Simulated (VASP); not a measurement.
Here is a VASP 6.6.1 calculation.

INCAR

```
  ALGO = Normal
  EDIFF = 1E-8
  ENCUT = 520
  GGA = CA
  ISIF = 2
  ISMEAR = -1
  LASPH = True
  LCHARG = False
  LEFG = True
  LREAL = False
  LWAVE = False
  NBANDS = 16
  NELM = 100
  PREC = Accurate
  SIGMA = 0.08
```

KPOINTS

```
k-points
0
Gamma
  10 10 10
```

File POSCAR:

```
LaTe
1.0
    0.0000000000      3.2532548457      3.2532548457
    3.2532548457      0.0000000000      3.2532548457
    3.2532548457      3.2532548457      0.0000000000
La Te
1 1
Direct
    0.0000000000      0.0000000000      0.0000000000
    0.5000000000      0.5000000000      0.5000000000
```

Potentials or basis: VASP PAW LDA potentials, release 64 (La, Te).

Launch:

```sh
$ cat potpaw_LDA.64/La/POTCAR potpaw_LDA.64/Te/POTCAR > POTCAR
$ mpirun -np 1 vasp_std > vasp.out
```

(1) Estimate the pressure.

(2) What does it give for the band gap on the k mesh?

Results:

(1) -4.1 GPa.

(2) zero (an odd number of electrons rules out a gap without spin polarisation).

Caveat: the cell stands under tension; spin-orbit coupling is left out, which moves the levels of the heavy elements; an odd number of electrons without spin polarisation forces a metal; a magnetic or distorted state may lie lower.

Run time: the VASP run behind this (2 atoms in its input) took 65 s (wall time) on one MPI rank of Intel Xeon 8481C. The host was shared, so the time is rough.
